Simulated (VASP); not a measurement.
# InSe (R3m) in VASP: further runs

Runs on InSe. Level: PBEsol. Tasks: single point.

Everything below comes from runs of VASP 6.6.1. Logs are shortened: lines on timing, memory, paths and dates and some standing lists are left out, and cuts for length are marked.

**1. The cell of the first run**

Symmetry: R3m, No. 160, trigonal system. The conventional cell has a = 3.833 Å, b = 3.833 Å, c = 24.264 Å, α = 90.00°, β = 90.00°, γ = 120.00°. In (site symmetry 3m) has 3 Se at 2.53 Å and 1 In at 2.70 Å within 3.3 Å. Within 3.3 Å of In (site symmetry 3m) lie 3 Se at 2.52 Å and 1 In at 2.70 Å. Within 3.3 Å of Se (site symmetry 3m) lie 3 In at 2.53 Å. Within 3.3 Å of Se (site symmetry 3m) lie 3 In at 2.52 Å.

**2. Single point, PBEsol**

INCAR

```
  ALGO = Normal
  EDIFF = 1E-6
  ENCUT = 520
  GGA = PS
  ISIF = 2
  ISMEAR = 0
  LASPH = True
  LCHARG = False
  LREAL = False
  LWAVE = False
  NBANDS = 27
  NELM = 100
  PREC = Accurate
  SIGMA = 0.01
```

KPOINTS

```
k-points
0
Gamma
  6 6 6
```

POSCAR

```
InSe
1.0
    1.9165679428      1.1065314601      8.0879167187
   -1.9165679428      1.1065314601      8.0879167187
    0.0000000000     -2.2130619619      8.0879167187
In Se
2 2
Direct
    0.0000000000      0.0000000000      0.0000000000
    0.1114000000      0.1114000000      0.1114000000
    0.6165000000      0.6165000000      0.6165000000
    0.8281000000      0.8281000000      0.8281000000
```

Potentials or basis: VASP PAW PBE potentials, release 64 (In_d, Se).

Command:

```bash
$ cat potpaw_PBE.64/In_d/POTCAR potpaw_PBE.64/Se/POTCAR > POTCAR
$ mpirun -np 1 vasp_std > vasp.out
```

OUTCAR:

```text
EDIFF = 1E-6
   ENCUT = 520
   GGA = PS
   ISIF = 2
   ISMEAR = 0
   LASPH = True
   LREAL = False
   NELM = 100
   PREC = Accurate

 ion  position               nearest neighbor table
   1  0.000  0.000  0.000-   3 2.53   3 2.53   3 2.53   2 2.70
   2  0.111  0.111  0.111-   4 2.52   4 2.52   4 2.52   1 2.70
   3  0.617  0.617  0.617-   1 2.53   1 2.53   1 2.53
   4  0.828  0.828  0.828-   2 2.52   2 2.52   2 2.52

  LATTYP: Found a trigonal (rhomboedric) cell.
 ALAT       =     8.3852275700
 COS(alpha) =     0.8955162373

  Lattice vectors:

 A1 = (   1.9165679428,   1.1065314601,   8.0879167187)
 A2 = (  -1.9165679428,   1.1065314601,   8.0879167187)
 A3 = (   0.0000000000,  -2.2130619619,   8.0879167187)

Analysis of symmetry for initial positions (statically):
=====================================================================
 Subroutine PRICEL returns:
 Original cell was already a primitive cell.

 Routine SETGRP: Setting up the symmetry group for a
 trigonal (rhombohedral) supercell.

 Subroutine GETGRP returns: Found  6 space group operations
 (whereof  6 operations were pure point group operations)
 out of a pool of 12 trial point group operations.

The static configuration has the point symmetry C_3v.

Analysis of symmetry for dynamics (positions and initial velocities):
=====================================================================
 Subroutine PRICEL returns:
 Original cell was already a primitive cell.

 Routine SETGRP: Setting up the symmetry group for a
 trigonal (rhombohedral) supercell.

 Subroutine GETGRP returns: Found  6 space group operations
 (whereof  6 operations were pure point group operations)
 out of a pool of 12 trial point group operations.

The dynamic configuration has the point symmetry C_3v.

 Subroutine INISYM returns: Found  6 space group operations
 (whereof  6 operations are pure point group operations),
 and found     1 'primitive' translations

----------------------------------------------------------------------------------------

                                     Primitive cell

  volume of cell :     102.9143

  direct lattice vectors                    reciprocal lattice vectors
     1.916567943  1.106531460  8.087916719     0.260883003  0.150620855  0.041213739
    -1.916567943  1.106531460  8.087916719    -0.260883003  0.150620855  0.041213739
     0.000000000 -2.213061962  8.087916719     0.000000000 -0.301241710  0.041213756

  length of vectors
     8.385227570  8.385227570  8.385227492     0.304047949  0.304047949  0.304047927

  position of ions in fractional coordinates (direct lattice)
     0.000000000  0.000000000  0.000000000
     0.111400000  0.111400000  0.111400000
     0.616500000  0.616500000  0.616500000
     0.828100000  0.828100000  0.828100000

  ion indices of the primitive-cell ions
   primitive index   ion index
                 1           1
                 2           2
                 3           3
                 4           4

----------------------------------------------------------------------------------------

 KPOINTS: k-points

Automatic generation of k-mesh.
 Grid dimensions read from file:
 generate k-points for:    6    6    6

 Generating k-lattice:

  Cartesian coordinates                     Fractional coordinates (reciprocal lattice)
     0.043480500  0.025103476  0.006868956     0.166666667  0.000000000  0.000000000
    -0.043480500  0.025103476  0.006868956     0.000000000  0.166666667  0.000000000
     0.000000000 -0.050206952  0.006868959     0.000000000  0.000000000  0.166666667

  Length of vectors
     0.050674658  0.050674658  0.050674654

  Shift w.r.t. Gamma in fractional coordinates (k-lattice)
     0.000000000  0.000000000  0.000000000

 Subroutine IBZKPT returns following result:
 ===========================================

 Found     32 irreducible k-points:

 Following reciprocal coordinates:
            Coordinates               Weight
  0.000000  0.000000  0.000000      1.000000
  0.166667  0.000000  0.000000      6.000000
  0.333333  0.000000  0.000000      6.000000
  0.500000  0.000000  0.000000      3.000000
  0.166667  0.166667  0.000000      6.000000
  0.333333  0.166667  0.000000     12.000000
[... 16 lines left out ...]
  0.500000  0.500000  0.166667      6.000000
 -0.333333  0.500000  0.166667     12.000000
 [... further k-points ...]
   k-points           NKPTS =     32   k-points in BZ     NKDIM =     32   number of bands    NBANDS=     27
   number of dos      NEDOS =    301   number of ions     NIONS =      4
   total plane-waves  NPLWV = 262144
   dimension x,y,z NGX =    64 NGY =   64 NGZ =   64
   dimension x,y,z NGXF=   128 NGYF=  128 NGZF=  128
   ions per type =               2   2
   NGX,Y,Z   is equivalent  to a cutoff of  12.69, 12.69, 12.69 a.u.
   NGXF,Y,Z  is equivalent  to a cutoff of  25.38, 25.38, 25.38 a.u.
 SYSTEM =  unknown system
   PREC   = accura    normal or accurate (medium, high low for compatibility)
   ISTART =      0    job   : 0-new  1-cont  2-samecut
   ICHARG =      2    charge: 1-file 2-atom 10-const
   ISPIN  =      1    spin polarized calculation?
   LNONCOLLINEAR =      F non collinear calculations
   LSORBIT =      F    spin-orbit coupling
   LASPH  =      T    aspherical Exc in radial PAW
   ENCUT  =  520.0 eV  38.22 Ry    6.18 a.u.  15.59 15.59 15.59*2*pi/ulx,y,z
   NELM   =    100;   NELMIN=  2; NELMDL= -5     # of ELM steps
   EDIFF  = 0.1E-05   stopping-criterion for ELM
   LREAL  =      F    real-space projection
   EDIFFG = 0.1E-04   stopping-criterion for IOM
   NSW    =      0    number of steps for IOM
   IBRION =     -1    ionic relax: 0-MD 1-quasi-New 2-CG
   NFREE  =      0    steps in history (QN), initial steepest desc. (CG)
   ISIF   =      2    stress and relaxation
   ISYM   =      2    0-nonsym 1-usesym 2-fastsym
   POTIM  = 0.5000    time-step for ionic-motion
   TEBEG  =    0.0;   TEEND  =   0.0 temperature during run
   PSTRESS=    0.0 pullay stress
   NELECT =      38.0000    total number of electrons
   NUPDOWN=      -1.0000    fix difference up-down
   EMIN   =  10.00;   EMAX   =-10.00  energy-range for DOS
   EFERMI =   0.00;   METHOD = LEGACY
   ISMEAR =     0;   SIGMA  =   0.01  broadening in eV -4-tet -1-fermi 0-gaus
   EFERMI_NEDOS =   21; number of points for ismear=-14 and -15
   IALGO  =     38    algorithm
   IMIX   =      4    mixing-type and parameters
     AMIX     =   0.40;   BMIX     =  1.00
     AMIX_MAG =   1.60;   BMIX_MAG =  1.00
  volume/ion in A,a.u.               =      25.73       173.63
  Fermi-wavevector in a.u.,A,eV,Ry     =   1.174476  2.219438 18.767789  1.379394
  Thomas-Fermi vector in A             =   2.310872
   LORBIT       =      0    0 simple, 1 ext, 2 COOP (PROOUT), +10 PAW based schemes
   GGA     = PS    functional components
   LHFCALC =     F    Hartree Fock is set to
   AEXX    =    0.0000 exact exchange contribution
   IVDW    =     0    specifies the selected vdW correction
   LEPSILON=     F    determine dielectric tensor
   LRPA    =     F    only Hartree local field effects (RPA)
 non-spin polarized calculation
 Gauss-broadening in eV      SIGMA  =   0.01
  energy-cutoff  :      520.00
  volume of cell :      102.91
 maximum number of plane-waves:      2799
 NGX is ok and might be reduce to    64

 number of electron      38.0000001 magnetization

 Free energy of the ion-electron system (eV)
  ---------------------------------------------------
  ext. energy  EPLUGINS =         0.00000000
  ---------------------------------------------------
  free energy    TOTEN  =       -15.21530651 eV

  energy without entropy =      -15.21530651  energy(sigma->0) =      -15.21530651

 E-fermi :   5.4438     XC(G=0):  -9.6777

 val. band max:        5.3696148536   @ k =   0.5000   0.5000   0.5000
 cond. band min:       6.0749139686   @ k =   0.5000   0.5000   0.5000
 fundamental gap:      0.7052991150
 Fermi energy:         5.4437983852

 k-point     1 :       0.0000    0.0000    0.0000
  band No.  band energies     occupation
      1      -9.7791      2.00000
      2      -9.5191      2.00000
      3      -9.5191      2.00000
      4      -9.4158      2.00000
      5      -9.4158      2.00000
      6      -9.3740      2.00000
[... 19 lines left out ...]
     26      10.9413      0.00000
     27      13.2583      0.00000

 k-point     2 :       0.1667    0.0000    0.0000
  band No.  band energies     occupation
      1      -9.8479      2.00000
      2      -9.6619      2.00000
      3      -9.6433      2.00000
      4      -9.5103      2.00000
      5      -9.3869      2.00000
      6      -9.3866      2.00000
[... 19 lines left out ...]
     26      11.6583      0.00000
     27      12.1384      0.00000

 k-point     3 :       0.3333    0.0000    0.0000
  band No.  band energies     occupation
      1     -10.0108      2.00000
      2      -9.8728      2.00000
      3      -9.6536      2.00000
      4      -9.5053      2.00000
      5      -9.4128      2.00000
      6      -9.3297      2.00000
[... 19 lines left out ...]
     26      12.1228      0.00000
     27      12.9016      0.00000

 k-point     4 :       0.5000    0.0000    0.0000
  band No.  band energies     occupation
      1     -10.0760      2.00000
      2      -9.9486      2.00000
      3      -9.6453      2.00000
      4      -9.5069      2.00000
      5      -9.4252      2.00000
      6      -9.3031      2.00000
[... 19 lines left out ...]
     26      11.9369      0.00000
     27      12.5393      0.00000

 k-point     5 :       0.1667    0.1667    0.0000
  band No.  band energies     occupation
      1      -9.8457      2.00000
      2      -9.6681      2.00000
      3      -9.6400      2.00000
      4      -9.5105      2.00000
      5      -9.3869      2.00000
      6      -9.3864      2.00000
[... 19 lines left out ...]
     26      11.5891      0.00000
     27      12.1670      0.00000

 k-point     6 :       0.3333    0.1667    0.0000
  band No.  band energies     occupation
      1      -9.9630      2.00000
      2      -9.8314      2.00000
      3      -9.6562      2.00000
      4      -9.5134      2.00000
      5      -9.3956      2.00000
      6      -9.3511      2.00000
[... 444 lines left out ...]
      1     -10.0481      2.00000
      2      -9.9516      2.00000
      3      -9.6437      2.00000
      4      -9.5263      2.00000
      5      -9.4025      2.00000
      6      -9.3185      2.00000
[... 19 lines left out ...]
     26      12.2628      0.00000
     27      13.1960      0.00000

 k-point    22 :      -0.1667    0.3333    0.1667
  band No.  band energies     occupation
      1     -10.0559      2.00000
      2      -9.9426      2.00000
      3      -9.6446      2.00000
      4      -9.5262      2.00000
      5      -9.4025      2.00000
      6      -9.3185      2.00000
[... 19 lines left out ...]
     26      12.7700      0.00000
     27      13.3847      0.00000

 k-point    23 :       0.5000    0.5000    0.1667
  band No.  band energies     occupation
      1      -9.9871      2.00000
      2      -9.9010      2.00000
      3      -9.6504      2.00000
      4      -9.5062      2.00000
      5      -9.4125      2.00000
      6      -9.3292      2.00000
[... 19 lines left out ...]
     26      12.8196      0.00000
     27      12.9444      0.00000

 k-point    24 :      -0.3333    0.5000    0.1667
  band No.  band energies     occupation
      1     -10.0432      2.00000
      2      -9.9569      2.00000
      3      -9.6433      2.00000
      4      -9.5266      2.00000
      5      -9.4024      2.00000
      6      -9.3183      2.00000
[... 19 lines left out ...]
     26      12.7557      0.00000
     27      13.2029      0.00000

 [... further k-points ...]

------------------------ aborting loop because EDIFF is reached ----------------------------------------

  FORCE on cell =-STRESS in cart. coord.  units (eV):
  Direction    XX          YY          ZZ          XY          YZ          ZX
  --------------------------------------------------------------------------------------
  -------------------------------------------------------------------------------------
  Total        6.3337436      6.3337450      4.9174519      0.0000000      0.0000002      0.0000000
  in kB       98.6041698     98.6041917     76.5552405      0.0000000      0.0000030      0.0000000
  external PRESSURE =      91.2545340 kB  Pullay stress =       0.0000000 kB

 VOLUME and BASIS-vectors are now :
 -----------------------------------------------------------------------------
  energy-cutoff  :      520.00
  volume of cell :      102.91
      direct lattice vectors                 reciprocal lattice vectors
     1.916567943  1.106531460  8.087916719     0.260883003  0.150620855  0.041213739
    -1.916567943  1.106531460  8.087916719    -0.260883003  0.150620855  0.041213739
     0.000000000 -2.213061962  8.087916719     0.000000000 -0.301241710  0.041213756

 POSITION                                       TOTAL-FORCE (eV/Angst)
 -----------------------------------------------------------------------------------
      0.00000      0.00000      0.00000         0.000000      0.000000      0.912810
      0.00000      0.00000      2.70298         0.000000     -0.000000     -0.925974
      0.00000      0.00000     14.95860         0.000000     -0.000000     -1.259937
      0.00000      0.00000     20.09281         0.000000      0.000000      1.273101
 -----------------------------------------------------------------------------------
    total drift:                               -0.000000     -0.000006      0.000143

  FREE ENERGIE OF THE ION-ELECTRON SYSTEM (eV)
  ---------------------------------------------------
  free  energy   TOTEN  =       -15.2153065136 eV

  energy  without entropy=      -15.2153065136  energy(sigma->0) =      -15.21530651
```

It took 11 min on 1 thread of Intel Xeon Platinum 8259CL at 2.50GHz (Skylake/Cascade Lake), shared host; peak memory 0.55 GiB.

Results:

| Item | Value |
| --- | --- |
| Free energy | -15.2153 eV |
| Pressure | 9.1 GPa |
| Largest force | 1.273 eV/Å |
| Band gap on the k mesh | 0.71 eV |

Forces in eV/Å, atoms in the order of the input:
```
In   0.000  0.000  0.913
In   0.000  0.000 -0.926
Se   0.000  0.000 -1.260
Se   0.000  0.000  1.273
```

Caveat: the cell stands under pressure; the PAW data sets were made with another functional, which shifts forces and pressure a little; spin-orbit coupling is left out, which moves the levels of the heavy elements. A k mesh can miss the band edges.

**3. Single point, PBEsol**

This run uses another cell than the first one, of 26.90 Å³/atom.

INCAR

```
SYSTEM = InSe
ALGO     = Normal         ! electronic algorithm
EDIFF    = 1E-6           ! SCF threshold, eV
ENCUT    = 520            ! plane-wave cutoff, eV
GGA      = PS             ! functional
ISIF     = 2              ! what is computed and relaxed
ISMEAR   = 0              ! smearing method
LASPH    = .TRUE.         ! aspherical terms in the spheres
LCHARG   = .TRUE.         ! write CHGCAR
LELF     = .TRUE.         ! ELF
LREAL    = .FALSE.        ! projectors in reciprocal space
LVHAR    = .TRUE.       
LWAVE    = .FALSE.        ! write WAVECAR
NBANDS   = 27             ! bands
NELM     = 100            ! most SCF steps
PREC     = Accurate       ! precision mode
SIGMA    = 0.01           ! smearing width, eV
```

KPOINTS

```
k-points
0
G
  6 6 6
  0 0 0
```

POSCAR

```
InSe
1.0
    1.9451776524      1.1230492902      8.2086496933
   -1.9451776524      1.1230492902      8.2086496933
    0.0000000000     -2.2460976079      8.2086496933
In Se
2 2
Direct
    0.0000000000      0.0000000000      0.0000000000
    0.1114000000      0.1114000000      0.1114000000
    0.6165000000      0.6165000000      0.6165000000
    0.8281000000      0.8281000000      0.8281000000
```

Potentials or basis: VASP PAW PBE potentials, release 64 (In_d, Se).

Command:

```bash
$ cat potpaw_PBE.64/In_d/POTCAR potpaw_PBE.64/Se/POTCAR > POTCAR
$ mpirun -np 1 vasp_std > vasp.out
```

OUTCAR:

```text
SYSTEM = InSe
   EDIFF = 1E-6
   ENCUT = 520
   GGA = PS
   ISIF = 2
   ISMEAR = 0
   LASPH = .TRUE.
   LREAL = .FALSE.
   NELM = 100
   PREC = Accurate

 ion  position               nearest neighbor table
   1  0.000  0.000  0.000-   3 2.56   3 2.56   3 2.56   2 2.74
   2  0.111  0.111  0.111-   4 2.56   4 2.56   4 2.56   1 2.74
   3  0.617  0.617  0.617-   1 2.56   1 2.56   1 2.56
   4  0.828  0.828  0.828-   2 2.56   2 2.56   2 2.56

  LATTYP: Found a trigonal (rhomboedric) cell.
[... 919 lines left out ...]
  Direction    XX          YY          ZZ          XY          YZ          ZX
  --------------------------------------------------------------------------------------
  -------------------------------------------------------------------------------------
  Total        4.0597751      4.0597761      2.9008139      0.0000000      0.0000001      0.0000000
  in kB       60.4549166     60.4549301     43.1965946      0.0000000      0.0000017      0.0000000
  external PRESSURE =      54.7021471 kB  Pullay stress =       0.0000000 kB

 VOLUME and BASIS-vectors are now :
 -----------------------------------------------------------------------------
  energy-cutoff  :      520.00
  volume of cell :      107.59
      direct lattice vectors                 reciprocal lattice vectors
     1.945177652  1.123049290  8.208649693     0.257045931  0.148405521  0.040607566
    -1.945177652  1.123049290  8.208649693    -0.257045931  0.148405521  0.040607566
     0.000000000 -2.246097608  8.208649693     0.000000000 -0.296811042  0.040607584

 POSITION                                       TOTAL-FORCE (eV/Angst)
 -----------------------------------------------------------------------------------
      0.00000      0.00000      0.00000         0.000000      0.000000      0.680518
      0.00000      0.00000      2.74333         0.000000     -0.000000     -0.696166
      0.00000      0.00000     15.18190         0.000000     -0.000000     -0.805982
      0.00000      0.00000     20.39275         0.000000      0.000000      0.821630
 -----------------------------------------------------------------------------------
    total drift:                               -0.000000     -0.000006     -0.000648

  FREE ENERGIE OF THE ION-ELECTRON SYSTEM (eV)
  ---------------------------------------------------
  free  energy   TOTEN  =       -15.4276364763 eV

  energy  without entropy=      -15.4276364763  energy(sigma->0) =      -15.42763648
```

OSZICAR:

```text
N       E                     dE             d eps       ncg     rms          rms(c)
DAV:   1     0.341748874558E+03    0.34175E+03   -0.17395E+04  1728   0.159E+03
DAV:   2     0.251196248093E+02   -0.31663E+03   -0.30695E+03  1742   0.393E+02
DAV:   3    -0.141167650708E+02   -0.39236E+02   -0.38667E+02  2193   0.147E+02
DAV:   4    -0.158281699226E+02   -0.17114E+01   -0.17069E+01  2080   0.311E+01
DAV:   5    -0.158971203311E+02   -0.68950E-01   -0.68938E-01  2639   0.619E+00    0.752E+00
DAV:   6    -0.154745830870E+02    0.42254E+00   -0.74599E-01  2425   0.153E+01    0.448E+00
DAV:   7    -0.154305074585E+02    0.44076E-01   -0.36697E-01  2588   0.528E+00    0.104E+00
DAV:   8    -0.154274524353E+02    0.30550E-02   -0.40594E-02  2644   0.236E+00    0.655E-01
DAV:   9    -0.154275527909E+02   -0.10036E-03   -0.48492E-03  1966   0.399E-01    0.146E-01
DAV:  10    -0.154275871239E+02   -0.34333E-04   -0.33823E-04  2791   0.193E-01    0.839E-02
DAV:  11    -0.154276398748E+02   -0.52751E-04   -0.15410E-04  2221   0.125E-01    0.201E-02
DAV:  12    -0.154276341896E+02    0.56852E-05   -0.18278E-05  2442   0.482E-02    0.140E-02
DAV:  13    -0.154276364074E+02   -0.22178E-05   -0.45071E-06  1817   0.110E-02    0.465E-03
DAV:  14    -0.154276364763E+02   -0.68913E-07   -0.80979E-07  1386   0.127E-02
   1 F= -.15427636E+02 E0= -.15427636E+02  d E =-.276104E-19
```

Run time: 11 min. Hardware: 1 thread of Intel Xeon Platinum 8259CL at 2.50GHz (Skylake/Cascade Lake), shared host; peak memory 0.56 GiB.

What came out:

```
Free energy            : -15.4276 eV
Pressure               : 5.5 GPa
Largest force          : 0.822 eV/Å
Band gap on the k mesh : 0.56 eV
```

Forces on the atoms (eV/Å):
```
In   0.000  0.000  0.681
In   0.000  0.000 -0.696
Se   0.000  0.000 -0.806
Se   0.000  0.000  0.822
```

Stress tensor (GPa, compression positive):
```
6.05 0.00 0.00
0.00 6.05 0.00
0.00 0.00 4.32
```

Caveat: the cell stands under pressure; the PAW data sets were made with another functional, which shifts forces and pressure a little; spin-orbit coupling is left out, which moves the levels of the heavy elements.
